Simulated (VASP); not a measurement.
# HfH2 (I4/mmm) in VASP: a series of runs

The runs below take HfH2 through electric field gradients, with LDA.

Program: VASP 6.6.1. These are calculated values, not measurements. Logs are shortened: lines on timing, memory, paths and dates and some standing lists are left out, and cuts for length are marked.

### Step 1. The cell of the first run

The structure is tetragonal, space group I4/mmm (No. 139). Conventional cell: a = 3.524 Å, b = 3.524 Å, c = 4.418 Å, α = 90.00°, β = 90.00°, γ = 90.00°. Hf (site symmetry 4/mmm) has 8 H at 2.08 Å within 2.8 Å. H (site symmetry -4m2) has 4 Hf at 2.08 Å and 6 H at 2.21 to 2.49 Å within 2.8 Å.

### Step 2. Electric field gradients, LDA (9.14 Å³/atom)

Input file INCAR:

```
PREC     = Accurate       # precision mode
ENCUT    = 520            # plane-wave cutoff, eV
EDIFF    = 1E-8           # SCF threshold, eV
ISMEAR   = -1             # smearing method
SIGMA    = 0.03           # smearing width, eV
LREAL    = False          # projectors in reciprocal space
LASPH    = True           # aspherical terms in the spheres
NELM     = 100            # most SCF steps
ALGO     = Normal         # electronic algorithm
ISIF     = 2              # what is computed and relaxed
LWAVE    = False          # write WAVECAR
LCHARG   = False          # write CHGCAR
GGA      = CA             # functional
LEFG     = True         
NBANDS   = 13             # bands
```

Input file KPOINTS:

```
regular mesh
0
Gamma
  12 12 12
```

Input file POSCAR:

```
HfH2
1.0
   -1.7618842032      1.7618842032      2.2091940800
    1.7618842032     -1.7618842032      2.2091940800
    1.7618842032      1.7618842032     -2.2091940800
Hf H
1 2
Direct
    0.0000000000      0.0000000000      0.0000000000
    0.7500000000      0.2500000000      0.5000000000
    0.2500000000      0.7500000000      0.5000000000
```

Potentials or basis: VASP PAW LDA potentials, release 64 (Hf_pv, H).

Started as:

```console
$ cat potpaw_LDA.64/Hf_pv/POTCAR potpaw_LDA.64/H/POTCAR > POTCAR
$ mpirun -np 1 vasp_std > vasp.out
```

OUTCAR:

```text
PREC = Accurate
   ENCUT = 520
   EDIFF = 1E-8
   ISMEAR = -1
   LREAL = False
   LASPH = True
   NELM = 100
   ISIF = 2
   GGA = CA

 ion  position               nearest neighbor table
   1  0.000  0.000  0.000-   2 2.08   3 2.08   2 2.08   3 2.08   2 2.08   3 2.08   2 2.08   3 2.08

   2  0.750  0.250  0.500-   1 2.08   1 2.08   1 2.08   1 2.08
   3  0.250  0.750  0.500-   1 2.08   1 2.08   1 2.08   1 2.08

  LATTYP: Found a body centered tetragonal cell.
 ALAT       =     3.5237684064
 C/A-ratio  =     1.2538815411

  Lattice vectors:

 A1 = (  -1.7618842032,   1.7618842032,   2.2091940800)
 A2 = (   1.7618842032,  -1.7618842032,   2.2091940800)
 A3 = (   1.7618842032,   1.7618842032,  -2.2091940800)

Analysis of symmetry for initial positions (statically):
=====================================================================
 Subroutine PRICEL returns:
 Original cell was already a primitive cell.

 Routine SETGRP: Setting up the symmetry group for a
 body centered tetragonal supercell.

 Subroutine GETGRP returns: Found 16 space group operations
 (whereof 16 operations were pure point group operations)
 out of a pool of 16 trial point group operations.

The static configuration has the point symmetry D_4h.

Analysis of symmetry for dynamics (positions and initial velocities):
=====================================================================
 Subroutine PRICEL returns:
 Original cell was already a primitive cell.

 Routine SETGRP: Setting up the symmetry group for a
 body centered tetragonal supercell.

 Subroutine GETGRP returns: Found 16 space group operations
 (whereof 16 operations were pure point group operations)
 out of a pool of 16 trial point group operations.

The dynamic configuration has the point symmetry D_4h.

 Subroutine INISYM returns: Found 16 space group operations
 (whereof 16 operations are pure point group operations),
 and found     1 'primitive' translations

----------------------------------------------------------------------------------------

                                     Primitive cell

  volume of cell :      27.4314

  direct lattice vectors                    reciprocal lattice vectors
    -1.761884203  1.761884203  2.209194080     0.000000000  0.283787095  0.226326878
     1.761884203 -1.761884203  2.209194080     0.283787095  0.000000000  0.226326878
     1.761884203  1.761884203 -2.209194080     0.283787095  0.283787095  0.000000000

  length of vectors
     3.330016573  3.330016573  3.330016573     0.362986186  0.362986186  0.401335559

  position of ions in fractional coordinates (direct lattice)
     0.000000000  0.000000000  0.000000000
     0.750000000  0.250000000  0.500000000
     0.250000000  0.750000000  0.500000000

  ion indices of the primitive-cell ions
   primitive index   ion index
                 1           1
                 2           2
                 3           3

----------------------------------------------------------------------------------------

 KPOINTS: regular mesh

Automatic generation of k-mesh.
 Grid dimensions read from file:
 generate k-points for:   12   12   12

 Generating k-lattice:

  Cartesian coordinates                     Fractional coordinates (reciprocal lattice)
     0.000000000  0.023648925  0.018860573     0.083333333 -0.000000000  0.000000000
     0.023648925  0.000000000  0.018860573    -0.000000000  0.083333333  0.000000000
     0.023648925  0.023648925  0.000000000     0.000000000  0.000000000  0.083333333

  Length of vectors
     0.030248849  0.030248849  0.033444630

[... 43 lines left out ...]
 SYSTEM =  unknown system
   PREC   = accura    normal or accurate (medium, high low for compatibility)
   ISTART =      0    job   : 0-new  1-cont  2-samecut
   ICHARG =      2    charge: 1-file 2-atom 10-const
   ISPIN  =      1    spin polarized calculation?
   LNONCOLLINEAR =      F non collinear calculations
   LSORBIT =      F    spin-orbit coupling
   LASPH  =      T    aspherical Exc in radial PAW
   ENCUT  =  520.0 eV  38.22 Ry    6.18 a.u.   6.19  6.19  6.19*2*pi/ulx,y,z
   NELM   =    100;   NELMIN=  2; NELMDL= -5     # of ELM steps
   EDIFF  = 0.1E-07   stopping-criterion for ELM
   LREAL  =      F    real-space projection
   EDIFFG = 0.1E-06   stopping-criterion for IOM
   NSW    =      0    number of steps for IOM
   IBRION =     -1    ionic relax: 0-MD 1-quasi-New 2-CG
   NFREE  =      0    steps in history (QN), initial steepest desc. (CG)
   ISIF   =      2    stress and relaxation
   ISYM   =      2    0-nonsym 1-usesym 2-fastsym
   POTIM  = 0.5000    time-step for ionic-motion
   TEBEG  =    0.0;   TEEND  =   0.0 temperature during run
   PSTRESS=    0.0 pullay stress
   NELECT =      12.0000    total number of electrons
   NUPDOWN=      -1.0000    fix difference up-down
   EMIN   =  10.00;   EMAX   =-10.00  energy-range for DOS
   EFERMI =   0.00;   METHOD = LEGACY
   ISMEAR =    -1;   SIGMA  =   0.03  broadening in eV -4-tet -1-fermi 0-gaus
   EFERMI_NEDOS =   21; number of points for ismear=-14 and -15
   IALGO  =     38    algorithm
   IMIX   =      4    mixing-type and parameters
     AMIX     =   0.40;   BMIX     =  1.00
     AMIX_MAG =   1.60;   BMIX_MAG =  1.00
  volume/ion in A,a.u.               =       9.14        61.71
  Fermi-wavevector in a.u.,A,eV,Ry     =   1.242756  2.348467 21.013401  1.544441
  Thomas-Fermi vector in A             =   2.377096
   LORBIT       =      0    0 simple, 1 ext, 2 COOP (PROOUT), +10 PAW based schemes
   GGA     = CA    functional components
   LHFCALC =     F    Hartree Fock is set to
   AEXX    =    0.0000 exact exchange contribution
   IVDW    =     0    specifies the selected vdW correction
   LEPSILON=     F    determine dielectric tensor
   LRPA    =     F    only Hartree local field effects (RPA)
 non-spin polarized calculation
  energy-cutoff  :      520.00
  volume of cell :       27.43
 maximum number of plane-waves:       765
 NGX is ok and might be reduce to    28

 number of electron      11.9999999 magnetization

 Free energy of the ion-electron system (eV)
  ---------------------------------------------------
  ext. energy  EPLUGINS =         0.00000000
  ---------------------------------------------------
  free energy    TOTEN  =       -19.38455387 eV

  energy without entropy =      -19.38257496  energy(sigma->0) =      -19.38356441

 E-fermi :   4.9341     XC(G=0): -11.4303

 val. band max:        4.9220225559   @ k =  -0.0833   0.1667   0.0833
 cond. band min:       4.9373718025   @ k =  -0.0833   0.3333   0.0833
 fundamental gap:      0.0153492466
 Fermi energy:         4.9341148239

 k-point     1 :       0.0000    0.0000    0.0000
  band No.  band energies     occupation
      1     -25.9720      2.00000
      2     -25.9720      2.00000
      3     -25.9191      2.00000
      4      -5.9939      2.00000
      5       3.8045      2.00000
      6       4.4689      2.00000
      7       4.4689      2.00000
      8       5.2100      0.00020
      9       6.6776      0.00000
     10       7.9380      0.00000
     11      16.1737      0.00000
     12      16.3659      0.00000
     13      16.6665      0.00000
[... 354 lines left out ...]
  band No.  band energies     occupation
      1     -26.3507      2.00000
      2     -26.0889      2.00000
      3     -26.0092      2.00000
      4      -3.0891      2.00000
      5      -0.3976      2.00000
      6       3.6687      2.00000
      7       5.8350      0.00000
      8       7.7331      0.00000
      9       8.7217      0.00000
     10      11.0913      0.00000
     11      12.2680      0.00000
     12      14.0351      0.00000
     13      16.1870      0.00000

 [... further k-points ...]

------------------------ aborting loop because EDIFF is reached ----------------------------------------

  FORCE on cell =-STRESS in cart. coord.  units (eV):
  Direction    XX          YY          ZZ          XY          YZ          ZX
  --------------------------------------------------------------------------------------
  -------------------------------------------------------------------------------------
  Total       -2.2509082     -2.2509082     -2.3216739      0.0000000      0.0000000      0.0000000
  in kB     -131.4679156   -131.4679156   -135.6011031      0.0000000      0.0000000      0.0000000
  external PRESSURE =    -132.8456448 kB  Pullay stress =       0.0000000 kB

 VOLUME and BASIS-vectors are now :
 -----------------------------------------------------------------------------
  energy-cutoff  :      520.00
  volume of cell :       27.43
      direct lattice vectors                 reciprocal lattice vectors
    -1.761884203  1.761884203  2.209194080     0.000000000  0.283787095  0.226326878
     1.761884203 -1.761884203  2.209194080     0.283787095  0.000000000  0.226326878
     1.761884203  1.761884203 -2.209194080     0.283787095  0.283787095  0.000000000

 POSITION                                       TOTAL-FORCE (eV/Angst)
 -----------------------------------------------------------------------------------
      0.00000      0.00000      0.00000         0.000000      0.000000     -0.000000
      0.00000      1.76188      1.10460        -0.000000      0.000000      0.000000
      1.76188      0.00000      1.10460         0.000000     -0.000000     -0.000000
 -----------------------------------------------------------------------------------
    total drift:                               -0.000000     -0.000000      0.000000

  FREE ENERGIE OF THE ION-ELECTRON SYSTEM (eV)
  ---------------------------------------------------
  free  energy   TOTEN  =       -19.3845538690 eV

  energy  without entropy=      -19.3825749583  energy(sigma->0) =      -19.38356441

 Electric field gradients (V/A^2)
---------------------------------------------------------------------
 ion       V_xx      V_yy      V_zz      V_xy      V_xz      V_yz
---------------------------------------------------------------------
   1      12.763    12.763   -25.526     0.000     0.000     0.000
   2       0.025     0.025    -0.050    -0.001    -0.001    -0.001
   3       0.025     0.025    -0.050    -0.001    -0.001    -0.001
---------------------------------------------------------------------

 Electric field gradients after diagonalization (V/A^2)
 (convention: |V_zz| > |V_xx| > |V_yy|)
----------------------------------------------------------------------
 ion       V_xx      V_yy      V_zz     asymmetry (V_yy - V_xx)/ V_zz
----------------------------------------------------------------------
   1      12.763    12.763   -25.526       0.000
   2       0.025     0.024    -0.050       0.023
   3       0.025     0.024    -0.050       0.023
----------------------------------------------------------------------

           NMR quadrupolar parameters

 Cq : quadrupolar parameter    Cq=e*Q*V_zz/h
 eta: asymmetry parameters     (V_yy - V_xx)/ V_zz
 Q  : nuclear electric quadrupole moment in mb (millibarn)
----------------------------------------------------------------------
 ion       Cq(MHz)       eta       Q (mb)
----------------------------------------------------------------------
   1      -0.062       0.000       1.000
   2      -0.000       0.023       1.000
   3      -0.000       0.023       1.000
----------------------------------------------------------------------
```

Wall time 35 s (1 thread of Intel Xeon Platinum 8488C (Sapphire Rapids), shared host); peak memory 0.19 GiB.

What came out:

* Free energy: -19.3846 eV
* Pressure: -13.3 GPa
* Band gap on the k mesh: zero (bands 6 and 7 overlap by 1.04 eV)
* Largest electric field gradient by atom: Hf -25.5; H -0.1 V/Å²

Levels at points of the mesh, in eV from the Fermi level:
```
           k point  band 2  band 3  band 4  band 5  band 6  band 7  band 8  band 9  band 10  band 11
(0.00, 0.00, 0.00)  -30.91  -30.85  -10.93   -1.13   -0.47   -0.47    0.28    1.74     3.00    11.24
(0.50, 0.00, 0.00)  -31.01  -30.90   -8.09   -5.04   -0.77    0.52    3.54    4.53     4.63     5.88
(0.50, 0.50, 0.00)  -31.04  -31.00   -6.34   -5.59   -3.93    3.67    3.89    4.94     6.26     6.60
(0.50, 0.50, 0.50)  -31.14  -31.14   -7.38   -4.23   -3.60    4.30    4.40    4.40     5.43     5.43
```

Electric field gradients, principal values (V/Å²):
| atom | least | middle | greatest (by size) |
| --- | --- | --- | --- |
| 1 Hf | 12.763 | 12.763 | -25.526 |
| 2 H | 0.024 | 0.025 | -0.050 |
| 3 H | 0.024 | 0.025 | -0.050 |

Caveat: the cell stands under tension; without QUAD_EFG the Cq values of the log hold for a quadrupole moment of 1 mb, not for the nuclei; spin-orbit coupling is left out, which moves the levels of the heavy elements.

### Step 3. Electric field gradients, LDA (equal xx and yy strain of +1 %)

Input file INCAR:

```
SYSTEM = HfH2
ALGO = Normal
EDIFF = 1E-8
ENCUT = 400
GGA = CA
GGA_COMPAT = .FALSE.
ISIF = 2
ISMEAR = -1
LASPH = .TRUE.
LCHARG = .FALSE.
LEFG = .TRUE.
LREAL = .FALSE.
LWAVE = .FALSE.
NBANDS = 13
NELM = 120
PREC = Accurate
SIGMA = 0.03
```

Input file KPOINTS:

```
k-points
0
G
  12 12 12
  0 0 0
```

Input file POSCAR:

```
HfH2
1.0
   -1.7563900000      1.7563900000      2.1805000000
    1.7563900000     -1.7563900000      2.1805000000
    1.7563900000      1.7563900000     -2.1805000000
Hf H
1 2
Direct
    0.0000000000      0.0000000000      0.0000000000
    0.7500000000      0.2500000000      0.5000000000
    0.2500000000      0.7500000000      0.5000000000
```

Potentials or basis: VASP PAW LDA potentials, release 64 (Hf_pv, H).

Started as:

```console
$ cat potpaw_LDA.64/Hf_pv/POTCAR potpaw_LDA.64/H/POTCAR > POTCAR
$ mpirun -np 1 vasp_std > vasp.out
```

OUTCAR:

```text
SYSTEM = HfH2
   EDIFF = 1E-8
   ENCUT = 400
   GGA = CA
   ISIF = 2
   ISMEAR = -1
   LASPH = .TRUE.
   LREAL = .FALSE.
   NELM = 120
   PREC = Accurate

 ion  position               nearest neighbor table
   1  0.000  0.000  0.000-   2 2.07   3 2.07   2 2.07   3 2.07   2 2.07   3 2.07   2 2.07   3 2.07

   2  0.750  0.250  0.500-   1 2.07   1 2.07   1 2.07   1 2.07
   3  0.250  0.750  0.500-   1 2.07   1 2.07   1 2.07   1 2.07

  LATTYP: Found a body centered tetragonal cell.
 ALAT       =     3.5127800000
 C/A-ratio  =     1.2414668724

  Lattice vectors:

 A1 = (  -1.7563900000,   1.7563900000,   2.1805000000)
 A2 = (   1.7563900000,  -1.7563900000,   2.1805000000)
 A3 = (   1.7563900000,   1.7563900000,  -2.1805000000)
[... 582 lines left out ...]
  energy-cutoff  :      400.00
  volume of cell :       26.91
      direct lattice vectors                 reciprocal lattice vectors
    -1.756390000  1.756390000  2.180500000     0.000000000  0.284674816  0.229305205
     1.756390000 -1.756390000  2.180500000     0.284674816  0.000000000  0.229305205
     1.756390000  1.756390000 -2.180500000     0.284674816  0.284674816  0.000000000

 POSITION                                       TOTAL-FORCE (eV/Angst)
 -----------------------------------------------------------------------------------
      0.00000      0.00000      0.00000        -0.000000     -0.000000     -0.000000
     -0.00000      1.75639      1.09025         0.000000      0.000000      0.000000
      1.75639     -0.00000      1.09025        -0.000000     -0.000000      0.000000
 -----------------------------------------------------------------------------------
    total drift:                                0.000000      0.000000      0.000000

  FREE ENERGIE OF THE ION-ELECTRON SYSTEM (eV)
  ---------------------------------------------------
  free  energy   TOTEN  =       -19.4149344905 eV

  energy  without entropy=      -19.4131580450  energy(sigma->0) =      -19.41404627

 Electric field gradients (V/A^2)
---------------------------------------------------------------------
 ion       V_xx      V_yy      V_zz      V_xy      V_xz      V_yz
---------------------------------------------------------------------
   1      13.783    13.783   -27.565     0.001     0.000     0.000
   2       0.063     0.063    -0.126     0.002     0.002     0.002
   3       0.063     0.063    -0.126     0.002     0.002     0.002
---------------------------------------------------------------------

 Electric field gradients after diagonalization (V/A^2)
 (convention: |V_zz| > |V_xx| > |V_yy|)
----------------------------------------------------------------------
 ion       V_xx      V_yy      V_zz     asymmetry (V_yy - V_xx)/ V_zz
----------------------------------------------------------------------
   1      13.783    13.782   -27.565       0.000
   2       0.065     0.061    -0.126       0.027
   3       0.065     0.061    -0.126       0.027
----------------------------------------------------------------------

           NMR quadrupolar parameters

 Cq : quadrupolar parameter    Cq=e*Q*V_zz/h
 eta: asymmetry parameters     (V_yy - V_xx)/ V_zz
 Q  : nuclear electric quadrupole moment in mb (millibarn)
----------------------------------------------------------------------
 ion       Cq(MHz)       eta       Q (mb)
----------------------------------------------------------------------
   1      -0.067       0.000       1.000
   2      -0.000       0.027       1.000
   3      -0.000       0.027       1.000
----------------------------------------------------------------------
```

OSZICAR:

```text
N       E                     dE             d eps       ncg     rms          rms(c)
DAV:   1     0.984957109168E+01    0.98496E+01   -0.55306E+03  4286   0.694E+02
DAV:   2    -0.199632752130E+02   -0.29813E+02   -0.28773E+02  5308   0.158E+02
DAV:   3    -0.206237010476E+02   -0.66043E+00   -0.65536E+00  5235   0.171E+01
DAV:   4    -0.206264740220E+02   -0.27730E-02   -0.27727E-02  4895   0.137E+00
DAV:   5    -0.206264931906E+02   -0.19169E-04   -0.19168E-04  5278   0.955E-02    0.459E+01
DAV:   6    -0.196395858678E+02    0.98691E+00   -0.64547E-01  4563   0.615E+00    0.292E+01
DAV:   7    -0.194564691248E+02    0.18312E+00   -0.84175E-01  4748   0.678E+00    0.528E+00
DAV:   8    -0.194173869497E+02    0.39082E-01   -0.16295E-01  4478   0.317E+00    0.217E+00
DAV:   9    -0.194150086762E+02    0.23783E-02   -0.94242E-03  5038   0.772E-01    0.560E-01
DAV:  10    -0.194149385062E+02    0.70170E-04   -0.12289E-03  5128   0.245E-01    0.209E-01
DAV:  11    -0.194149367566E+02    0.17496E-05   -0.22496E-05  5116   0.379E-02    0.103E-01
DAV:  12    -0.194149351835E+02    0.15732E-05   -0.16134E-06  5078   0.960E-03    0.444E-02
DAV:  13    -0.194149344835E+02    0.69993E-06   -0.17410E-06  4828   0.103E-02    0.101E-03
DAV:  14    -0.194149344905E+02   -0.69440E-08   -0.58901E-08  5190   0.206E-03
   1 F= -.19414934E+02 E0= -.19414046E+02  d E =-.177645E-02
```

Run time: 24 s. Hardware: 1 thread of Intel Xeon 8481C, shared host; peak memory 0.16 GiB.

What came out:

```
Free energy                             : -19.4149 eV
Pressure                                : -11.6 GPa
Band gap on the k mesh                  : zero (bands 6 and 7 overlap by 1.14 eV)
Largest electric field gradient by atom : Hf -27.6; H -0.1 V/Å²
```

Electric field gradients, principal values (V/Å²):
```
atom   least  middle  greatest (by size)
1 Hf  13.782  13.783             -27.565
 2 H   0.061   0.065              -0.126
 3 H   0.061   0.065              -0.126
```

Caveat: the cell differs from its parent crystal (equal xx and yy strain of +1 %); the cell stands under tension; without QUAD_EFG the Cq values of the log hold for a quadrupole moment of 1 mb, not for the nuclei; spin-orbit coupling is left out, which moves the levels of the heavy elements.

The gap in the log of VASP goes by the Fermi energy; the results here count the filled bands.